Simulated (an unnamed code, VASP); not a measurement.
**Two plane-wave programs on TiMoSe4**

File INCAR:

```
  ALGO = Normal
  EDIFF = 1E-6
  EDIFFG = -0.08
  ENCUT = 600
  GGA = PE
  IBRION = 2
  ISIF = 3
  ISMEAR = 0
  ISPIN = 2
  LASPH = T
  LCHARG = F
  LMAXMIX = 4
  LORBIT = 11
  LREAL = F
  LWAVE = F
  MAGMOM = 1 1 0 0 0 0
  NELM = 150
  NSW = 36
  PREC = Accurate
  SIGMA = 0.15
```

File KPOINTS:

```
k-points
0
Gamma
  2 2 3
```

The input POSCAR:

```
TiMoSe4
1.0
    5.9580099600      0.0000000000      0.0000000000
    0.0000000000      5.9580099600      0.0000000000
    0.0000000000      0.0000000000      4.5859010700
Ti Mo Se
1 1 4
Direct
    0.0000000000      0.0000000000      0.0000000000
    0.5000000000      0.5000000000      0.0000000000
    0.7616724700      0.7616724700      0.5000000000
    0.2383275300      0.2383275300      0.5000000000
    0.7616724700      0.2383275300      0.5000000000
    0.2383275300      0.7616724700      0.5000000000
```

Input for the unnamed code:

```yaml
crystal:
  lattice:
    - [5.95800996, 0.0, 0.0]
    - [0.0, 5.95800996, 0.0]
    - [0.0, 0.0, 4.58590107]
  atoms:
    - { symbol: Ti, position: [0.0, 0.0, 0.0], spin: 1.0 }
    - { symbol: Mo, position: [0.5, 0.5, 0.0], spin: 1.0 }
    - { symbol: Se, position: [0.76167247, 0.76167247, 0.5] }
    - { symbol: Se, position: [0.23832753, 0.23832753, 0.5] }
    - { symbol: Se, position: [0.76167247, 0.23832753, 0.5] }
    - { symbol: Se, position: [0.23832753, 0.76167247, 0.5] }
basis:
  ecutwfc: 420
kpoints:
  mp_grid: { grid: [2, 2, 3] }
hamiltonian:
  xc: pbe
scf:
  occupations: { method: gaussian, width: 0.15 }
  lower_state_search: "off"
output:
  forces: true
  stress: true
  eigenvalues: true
  populations: true
magnetization:
  spin_polarized: true
relax:
  adjacent_minimum: "off"
  f_tol: 0.08
  max_steps: 16
  cell: { stress_tol: 0.8 }
```

Alike in both runs: task relaxation of cell and atoms; functional PBE; k mesh 2 × 2 × 3; occupations gaussian, width 0.15 eV; collinear spin.

|  | VASP | unnamed code |
| --- | --- | --- |
| version | VASP 6.6.1 | unnamed code |
| potentials or method | VASP PAW PBE potentials, release 64 (Ti_sv, Mo_sv, Se), cutoff 600 eV | scalar-relativistic, plane waves, PAW |
| valence electrons in the cell | 50 | 90 |

VASP gave:

- gap on the k mesh at the Fermi level, each at its own relaxed structure (eV): none
- net moment per atom (μB): 0.41
- size of the moment on the site where the two differ most (μB): 1.62
- relaxed volume (Å³/atom): 20.88
- relaxed length of the cell vector where the two differ most in proportion (Å): 3.268

**Question.** Which values does the unnamed code return?

**Answer.** gap on the k mesh at the Fermi level, each at its own relaxed structure (eV): none; net moment per atom (μB): 0.43; size of the moment on the site where the two differ most (μB): 1.54; relaxed volume (Å³/atom): 20.88; relaxed length of the cell vector where the two differ most in proportion (Å): 3.276.

Site moments also hang on the region over which each program counts them. A gap of «none» marks a metal or a gap that the smearing closes. VASP's potentials hold 50 valence electrons a cell and the unnamed code's 90, so a difference there can come from the potentials and not from the codes.

The k mesh is coarse, so the values compare programs but aren't converged. Noted on VASP's run: the volume moved by over 15 %.

Run times:

|  | unnamed code | VASP |
| --- | --- | --- |
| wall time | 166 s | not given |
| run on | 1 thread | 1 core |
| processor | Intel Xeon at 2.7 GHz | Intel Xeon 6975P-C (Granite Rapids) |
| launch command | `dft run input.yaml --threads 1 --pin off --max-ram 2560MiB --backend cpu --events-out ev --progress --plain --runs-dir out` | `mpirun -np 1 vasp_std > vasp.out` |

Each time is that of a single run on a host shared with other jobs, which can slow it. The unnamed code's time covers its whole relaxation, of 12 steps. The unnamed code was a development build. These times show the scale of the cost.
